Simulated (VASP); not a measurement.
# Si17H4Cl2 in VASP: further runs

Runs on Si17H4Cl2. Level: PBEsol. Tasks: single point.

Program: VASP 6.6.1. These are calculated values, not measurements. Logs are shortened: lines on timing, memory, paths and dates and some standing lists are left out, and cuts for length are marked.

## Step 1: The cell of the first run

The cell holds a slab with vacuum, 23 atoms: a = 7.679 Å, b = 7.679 Å, c = 17.419 Å, α = 90.00°, β = 90.00°, γ = 60.00°.

## Step 2: Single point, PBEsol

INCAR

```
SYSTEM = Si17H4Cl2
PREC     = Accurate       ! precision mode
ENCUT    = 400            ! plane-wave cutoff, eV
EDIFF    = 1E-6           ! SCF threshold, eV
ISMEAR   = 0              ! smearing method
SIGMA    = 0.02           ! smearing width, eV
LREAL    = .False.        ! projectors in reciprocal space
LASPH    = .True.         ! aspherical terms in the spheres
NELM     = 120            ! most SCF steps
ALGO     = Normal         ! electronic algorithm
ISIF     = 2              ! what is computed and relaxed
LWAVE    = .False.        ! write WAVECAR
LCHARG   = .True.         ! write CHGCAR
GGA      = PS             ! functional
LELF     = .True.         ! ELF
LVHAR    = .True.       
NBANDS   = 60             ! bands
GGA_COMPAT= .False.      
NELMDL   = -8
```

KPOINTS

```
Automatic mesh
0
Gamma
  2 2 1
  0 0 0
```

POSCAR

```
Si17H4Cl2
1.0
    7.6791800000      0.0000000000      0.0000000000
    3.8395900000      6.6503650000      0.0000000000
    0.0000000000      0.0000000000     17.4187650000
H Si Cl
4 17 2
Direct
    0.1666667000      0.1666667000      0.0574094000
    0.6666667000      0.1666667000      0.0574094000
    0.1666667000      0.6666667000      0.0574094000
    0.6666667000      0.6666667000      0.0574094000
    0.1666667000      0.1666667000      0.1435234000
    0.6666667000      0.1666667000      0.1435234000
    0.1666667000      0.6666667000      0.1435234000
    0.6666667000      0.6666667000      0.1435234000
   -0.1645999757      0.3322632139      0.1936697758
    0.3326429797      0.3325220902      0.1890525481
   -0.1673305664      0.8336680488      0.1749411842
    0.3326946117      0.8348313254      0.1890673220
   -0.1900781059      0.3449480153      0.3341975311
    0.3309958339      0.3560802772      0.3251444756
   -0.1818358609      0.8409339157      0.3035842528
    0.3311358672      0.8127135816      0.3251932957
   -0.0123383495     -0.0107373496      0.3632040958
    0.4864309702      0.0067485091      0.3502979018
   -0.0125407517      0.5231094078      0.3631475041
    0.4887228509      0.5055172708      0.3943597822
    0.9620256430      0.7687546433      0.4548359277
    1.0263396308      0.7359576561      0.5707182325
    0.6087782844      0.9457507523      0.4722497816
```

Potentials or basis: VASP PAW PBE potentials, release 64 (H, Si, Cl).

Started as:

```sh
$ cat potpaw_PBE.64/H/POTCAR potpaw_PBE.64/Si/POTCAR potpaw_PBE.64/Cl/POTCAR > POTCAR
$ mpirun -np 1 vasp_std > vasp.out
```

OUTCAR:

```text
SYSTEM = Si17H4Cl2
   PREC = Accurate
   ENCUT = 400
   EDIFF = 1E-6
   ISMEAR = 0
   LREAL = .False.
   LASPH = .True.
   NELM = 120
   ISIF = 2
   GGA = PS
   NELMDL = -8

 ion  position               nearest neighbor table
   1  0.167  0.167  0.057-   5 1.50
   2  0.667  0.167  0.057-   6 1.50
   3  0.167  0.667  0.057-   7 1.50
   4  0.667  0.667  0.057-   8 1.50
   5  0.167  0.167  0.144-   1 1.50  10 2.34  12 2.35   9 2.37
   6  0.667  0.167  0.144-   2 1.50  11 2.28  10 2.36   9 2.39
   7  0.167  0.667  0.144-   3 1.50  11 2.29  10 2.36  12 2.36
   8  0.667  0.667  0.144-   4 1.50  11 2.28  12 2.36   9 2.39
   9  0.835  0.332  0.194-   5 2.37   6 2.39   8 2.39  13 2.45
  10  0.333  0.333  0.189-   5 2.34   6 2.36   7 2.36  14 2.38
  11  0.833  0.834  0.175-  15 2.24   6 2.28   8 2.28   7 2.29
  12  0.333  0.835  0.189-   5 2.35   8 2.36   7 2.36  16 2.38
  13  0.810  0.345  0.334-  20 2.38  19 2.42  17 2.42   9 2.45
  14  0.331  0.356  0.325-  18 2.37  20 2.37  10 2.38  19 2.38
  15  0.818  0.841  0.304-  11 2.24  18 2.35  19 2.36  17 2.36  21 2.80
  16  0.331  0.813  0.325-  18 2.37  20 2.37  12 2.38  17 2.38
  17  0.988  0.989  0.363-  15 2.36  16 2.38  21 2.41  13 2.42
  18  0.486  0.007  0.350-  23 2.27  15 2.35  16 2.37  14 2.37
  19  0.987  0.523  0.363-  15 2.36  14 2.38  21 2.40  13 2.42
  20  0.489  0.506  0.394-  16 2.37  14 2.37  13 2.38
  21  0.962  0.769  0.455-  22 2.06  23 2.37  19 2.40  17 2.41  15 2.80
  22  0.026  0.736  0.571-  21 2.06
  23  0.609  0.946  0.472-  18 2.27  21 2.37

  LATTYP: Found a hexagonal cell.
 ALAT       =     7.6791800344
 C/A-ratio  =     2.2683105386

  Lattice vectors:

 A1 = (  -3.8395900000,  -6.6503650000,   0.0000000000)
 A2 = (   7.6791800000,   0.0000000000,   0.0000000000)
 A3 = (   0.0000000000,   0.0000000000,  17.4187650000)

Analysis of symmetry for initial positions (statically):
=====================================================================
 Subroutine PRICEL returns:
 Original cell was already a primitive cell.

 Routine SETGRP: Setting up the symmetry group for a
 hexagonal supercell.

 Subroutine GETGRP returns: Found  1 space group operations
 (whereof  1 operations were pure point group operations)
 out of a pool of 24 trial point group operations.

The static configuration has the point symmetry C_1 .

Analysis of symmetry for dynamics (positions and initial velocities):
=====================================================================
 Subroutine PRICEL returns:
 Original cell was already a primitive cell.

 Routine SETGRP: Setting up the symmetry group for a
 hexagonal supercell.

 Subroutine GETGRP returns: Found  1 space group operations
 (whereof  1 operations were pure point group operations)
 out of a pool of 24 trial point group operations.

The dynamic configuration has the point symmetry C_1 .

 Subroutine INISYM returns: Found  1 space group operations
 (whereof  1 operations are pure point group operations),
 and found     1 'primitive' translations

----------------------------------------------------------------------------------------

                                     Primitive cell

  volume of cell :     889.5650

  direct lattice vectors                    reciprocal lattice vectors
     7.679180000  0.000000000  0.000000000     0.130222237 -0.075183843  0.000000000
     3.839590000  6.650365000  0.000000000     0.000000000  0.150367687  0.000000000
     0.000000000  0.000000000 17.418765000     0.000000000  0.000000000  0.057409351

  length of vectors
     7.679180000  7.679180034 17.418765000     0.150367687  0.150367687  0.057409351

  position of ions in fractional coordinates (direct lattice)
     0.166666700  0.166666700  0.057409400
     0.666666700  0.166666700  0.057409400
     0.166666700  0.666666700  0.057409400
     0.666666700  0.666666700  0.057409400
     0.166666700  0.166666700  0.143523400
     0.666666700  0.166666700  0.143523400
[... 15 lines left out ...]
     0.026339631  0.735957656  0.570718232
     0.608778284  0.945750752  0.472249782

  ion indices of the primitive-cell ions
   primitive index   ion index
                 1           1
                 2           2
                 3           3
                 4           4
                 5           5
                 6           6
[... 15 lines left out ...]
                22          22
                23          23

----------------------------------------------------------------------------------------

 KPOINTS: Automatic mesh

Automatic generation of k-mesh.
 Grid dimensions read from file:
 generate k-points for:    2    2    1

 Generating k-lattice:

  Cartesian coordinates                     Fractional coordinates (reciprocal lattice)
     0.065111119 -0.037591922  0.000000000     0.500000000 -0.000000000  0.000000000
     0.000000000  0.075183843  0.000000000     0.000000000  0.500000000  0.000000000
     0.000000000  0.000000000  0.057409351     0.000000000  0.000000000  1.000000000

  Length of vectors
     0.075183844  0.075183843  0.057409351

  Shift w.r.t. Gamma in fractional coordinates (k-lattice)
     0.000000000  0.000000000  0.000000000

 Subroutine IBZKPT returns following result:
 ===========================================

 Found      4 irreducible k-points:

 Following reciprocal coordinates:
            Coordinates               Weight
  0.000000  0.000000  0.000000      1.000000
  0.500000 -0.000000  0.000000      1.000000
  0.500000  0.500000  0.000000      1.000000
  0.000000  0.500000  0.000000      1.000000
   k-points           NKPTS =      4   k-points in BZ     NKDIM =      4   number of bands    NBANDS=     60
   number of dos      NEDOS =    301   number of ions     NIONS =     23
   total plane-waves  NPLWV = 300000
   dimension x,y,z NGX =    50 NGY =   50 NGZ =  120
   dimension x,y,z NGXF=   100 NGYF=  100 NGZF=  240
   ions per type =               4  17   2
   NGX,Y,Z   is equivalent  to a cutoff of  10.82, 10.82, 11.45 a.u.
   NGXF,Y,Z  is equivalent  to a cutoff of  21.65, 21.65, 22.91 a.u.
 SYSTEM =  Si17H4Cl2
   PREC   = accura    normal or accurate (medium, high low for compatibility)
   ISTART =      0    job   : 0-new  1-cont  2-samecut
   ICHARG =      2    charge: 1-file 2-atom 10-const
   ISPIN  =      1    spin polarized calculation?
   LNONCOLLINEAR =      F non collinear calculations
   LSORBIT =      F    spin-orbit coupling
   LASPH  =      T    aspherical Exc in radial PAW
   ENCUT  =  400.0 eV  29.40 Ry    5.42 a.u.  12.52 12.52 28.41*2*pi/ulx,y,z
   NELM   =    120;   NELMIN=  2; NELMDL= -8     # of ELM steps
   EDIFF  = 0.1E-05   stopping-criterion for ELM
   LREAL  =      F    real-space projection
[... 7 lines left out ...]
   TEBEG  =    0.0;   TEEND  =   0.0 temperature during run
   PSTRESS=    0.0 pullay stress
   NELECT =      86.0000    total number of electrons
   NUPDOWN=      -1.0000    fix difference up-down
   EMIN   =  10.00;   EMAX   =-10.00  energy-range for DOS
   EFERMI =   0.00;   METHOD = LEGACY
   ISMEAR =     0;   SIGMA  =   0.02  broadening in eV -4-tet -1-fermi 0-gaus
   EFERMI_NEDOS =   21; number of points for ismear=-14 and -15
   IALGO  =     38    algorithm
   IMIX   =      4    mixing-type and parameters
     AMIX     =   0.40;   BMIX     =  1.00
     AMIX_MAG =   1.60;   BMIX_MAG =  1.00
  volume/ion in A,a.u.               =      38.68       261.00
  Fermi-wavevector in a.u.,A,eV,Ry     =   0.751361  1.419866  7.681070  0.564543
  Thomas-Fermi vector in A             =   1.848324
   LORBIT       =      0    0 simple, 1 ext, 2 COOP (PROOUT), +10 PAW based schemes
   GGA     = PS    functional components
   LHFCALC =     F    Hartree Fock is set to
   AEXX    =    0.0000 exact exchange contribution
   IVDW    =     0    specifies the selected vdW correction
   LEPSILON=     F    determine dielectric tensor
   LRPA    =     F    only Hartree local field effects (RPA)
 non-spin polarized calculation
 Gauss-broadening in eV      SIGMA  =   0.02
  energy-cutoff  :      400.00
  volume of cell :      889.57
 maximum number of plane-waves:     16197
   NGX = 25   NGY = 25   NGZ = 57

 number of electron      86.0000004 magnetization

 Free energy of the ion-electron system (eV)
  ---------------------------------------------------
  ext. energy  EPLUGINS =         0.00000000
  ---------------------------------------------------
  free energy    TOTEN  =      -113.04736091 eV

  energy without entropy =     -113.04736091  energy(sigma->0) =     -113.04736091

 E-fermi :  -0.3019     XC(G=0):  -5.0664

 val. band max:       -0.4263255095   @ k =   0.0000   0.0000   0.0000
 cond. band min:       0.2557046122   @ k =   0.0000   0.0000   0.0000
 fundamental gap:      0.6820301218
 Fermi energy:        -0.3019441559

 k-point     1 :       0.0000    0.0000    0.0000
  band No.  band energies     occupation
      1     -17.3808      2.00000
      2     -16.5492      2.00000
      3     -11.8354      2.00000
      4     -10.8332      2.00000
      5      -9.9229      2.00000
      6      -9.4956      2.00000
[... 47 lines left out ...]
     54       2.2165      0.00000
     55       2.2342      0.00000

 k-point     2 :       0.5000   -0.0000    0.0000
  band No.  band energies     occupation
      1     -17.3793      2.00000
      2     -16.5504      2.00000
      3     -11.3837      2.00000
      4     -10.9860      2.00000
      5     -10.3811      2.00000
      6      -9.8650      2.00000
[... 47 lines left out ...]
     54       2.9293      0.00000
     55       2.9443      0.00000

 k-point     3 :       0.5000    0.5000    0.0000
  band No.  band energies     occupation
      1     -17.3799      2.00000
      2     -16.5498      2.00000
      3     -11.3930      2.00000
      4     -10.8752      2.00000
      5     -10.4292      2.00000
      6      -9.8636      2.00000
[... 47 lines left out ...]
     54       2.9622      0.00000
     55       3.0984      0.00000

 k-point     4 :       0.0000    0.5000    0.0000
  band No.  band energies     occupation
      1     -17.3799      2.00000
      2     -16.5498      2.00000
      3     -11.3930      2.00000
      4     -10.8756      2.00000
      5     -10.4289      2.00000
      6      -9.8638      2.00000
[... 47 lines left out ...]
     54       2.9625      0.00000
     55       3.0988      0.00000
 [bands above 55 left out]

------------------------ aborting loop because EDIFF is reached ----------------------------------------

  FORCE on cell =-STRESS in cart. coord.  units (eV):
  Direction    XX          YY          ZZ          XY          YZ          ZX
  --------------------------------------------------------------------------------------
  -------------------------------------------------------------------------------------
  Total       -1.8258153     -3.0427859      0.8355277     -1.0586302      0.0096327      0.0111620
  in kB       -3.2884385     -5.4802994      1.5048519     -1.9066771      0.0173492      0.0201037
  external PRESSURE =      -2.4212953 kB  Pullay stress =       0.0000000 kB

 VOLUME and BASIS-vectors are now :
 -----------------------------------------------------------------------------
  energy-cutoff  :      400.00
  volume of cell :      889.57
      direct lattice vectors                 reciprocal lattice vectors
     7.679180000  0.000000000  0.000000000     0.130222237 -0.075183843  0.000000000
     3.839590000  6.650365000  0.000000000     0.000000000  0.150367687  0.000000000
     0.000000000  0.000000000 17.418765000     0.000000000  0.000000000  0.057409351

 POSITION                                       TOTAL-FORCE (eV/Angst)
 -----------------------------------------------------------------------------------
      1.91980      1.10839      1.00000        -0.056603      0.032229     -0.125345
      5.75939      1.10839      1.00000         0.074777      0.250509     -0.158660
      3.83959      4.43358      1.00000         0.141777     -0.081695     -0.158935
      7.67918      4.43358      1.00000        -0.179516     -0.190134     -0.158587
      1.91980      1.10839      2.50000        -0.123195      0.070618      0.518821
      5.75939      1.10839      2.50000         0.130596      0.630237      0.072090
[... 15 lines left out ...]
      3.02804      4.89439      9.94121        -0.003363      0.004947     -0.009940
      8.30621      6.28959      8.22601        -0.002712      0.000086      0.006209
 -----------------------------------------------------------------------------------
    total drift:                                0.000050      0.000138      0.000165

  FREE ENERGIE OF THE ION-ELECTRON SYSTEM (eV)
  ---------------------------------------------------
  free  energy   TOTEN  =      -113.0473609114 eV

  energy  without entropy=     -113.0473609114  energy(sigma->0) =     -113.04736091
```

Run time: 7.9 min. Hardware: 1 thread of Intel Xeon 8481C, shared host; peak memory 0.7 GiB.

Results:

```yaml
Free_energy: -113.0474 eV
Largest_force: 0.649 eV/Å
Band_gap_on_the_k_mesh: 0.68 eV
```

Forces on the atoms (eV/Å):
```
H   -0.057  0.032 -0.125
H    0.075  0.251 -0.159
H    0.142 -0.082 -0.159
H   -0.180 -0.190 -0.159
Si  -0.123  0.071  0.519
Si   0.131  0.630  0.072
Si   0.491 -0.281 -0.112
Si  -0.479 -0.431  0.074
Si  -0.001  0.003  0.000
Si   0.004  0.000  0.002
Si   0.002 -0.001  0.001
Si  -0.002 -0.004  0.004
Si   0.005 -0.002  0.007
Si  -0.004  0.000  0.002
Si  -0.005  0.005 -0.006
Si   0.000  0.005 -0.003
Si   0.004  0.004 -0.001
Si   0.007 -0.003  0.008
Si  -0.003 -0.015 -0.004
Si  -0.004  0.002  0.010
Si   0.004  0.003  0.032
Cl  -0.003  0.005 -0.010
Cl  -0.003  0.000  0.006
```

Caveat: the k points lie up to 0.47 Å⁻¹ apart; there is no dipole correction, which matters where the two faces differ; the PAW data sets were made with another functional, which shifts forces and pressure a little.

(Part 1 of 2 ends here.)
